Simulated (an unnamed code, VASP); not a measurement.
One calculation of CuO, two programs

File INCAR:

```
PREC = Accurate
ENCUT = 520
EDIFF = 1E-6
ISMEAR = 0
SIGMA = 0.15
LREAL = F
LASPH = T
NELM = 100
ALGO = Fast
ISIF = 2
LWAVE = F
LCHARG = F
GGA = PE
NBANDS = 25
```

Contents of KPOINTS:

```
Automatic mesh
0
Gamma
  16 16 10
```

Contents of POSCAR:

```
CuO
1.0
    2.0821496890     -2.0879424390      0.0000000000
    2.0821496890      2.0879424390      0.0000000000
    0.0000000000      0.0000000000      5.1512621043
Cu O
2 2
Direct
    0.0000706644      0.5508699657      0.0000000000
    0.5000706644      0.0508699657      0.5000000000
    0.5000000000      0.5000000000      0.2500000000
    0.5000000000      0.5000000000      0.7500000000
```

Input for the unnamed code:

```yaml
crystal:
  lattice:
    - [2.082149689, -2.087942439, 0.0]
    - [2.082149689, 2.087942439, 0.0]
    - [0.0, 0.0, 5.1512621043]
  atoms:
    - { symbol: Cu, position: [7.06644e-05, 0.5508699657, 0.0] }
    - { symbol: Cu, position: [0.5000706644, 0.0508699657, 0.5] }
    - { symbol: O, position: [0.5, 0.5, 0.25] }
    - { symbol: O, position: [0.5, 0.5, 0.75] }
basis:
  ecutwfc: 420
kpoints:
  mp_grid: { grid: [16, 16, 10] }
hamiltonian:
  xc: pbe
scf:
  occupations: { method: gaussian, width: 0.15 }
output:
  forces: true
  stress: true
  eigenvalues: true
```

Change from the starting cell: all Cu atoms moved +0.150 Å, as atom 1 along Cartesian [1 1 0].

Alike in both runs: task single point; functional PBE; k mesh 16 × 16 × 10; occupations gaussian, width 0.15 eV; no spin polarisation.

|  | VASP | unnamed code |
| --- | --- | --- |
| version | VASP 6.6.1 | unnamed code |
| potentials or method | VASP PAW PBE potentials, release 64 (Cu, O) | scalar-relativistic, plane waves, PAW |
| plane-wave cutoff (eV) | 520 | 420 |
| valence electrons in the cell | 34 | 50 |

```tsv
	VASP	unnamed code	unnamed code less VASP
gap on the k mesh at the Fermi level (eV)	none	none	-
pressure (GPa)	2.3	1.6	-0.76
traceless stress, the component that is largest in VASP (GPa)	1.68	1.37	-0.317
rms of the force components (eV/Å)	0.877	0.851	-0.0252
```

Atom by atom the forces differ by 0.029 eV/Å (rms over components). A gap of «none» marks a metal or a gap that the smearing closes. VASP's potentials hold 34 valence electrons a cell and the unnamed code's 50, so a difference there can come from the potentials and not from the codes.

How long it took:

- unnamed code: 92 s of wall time on 1 thread of an Arm Neoverse V1, started by `dft run input.yaml --threads 1 --pin off --max-ram 2560MiB --backend cpu --events-out ev --progress --plain --runs-dir out`.

Each run was timed once on a host shared with other jobs, which can slow it. A time includes anything else that the run computed. The unnamed code was a development build.
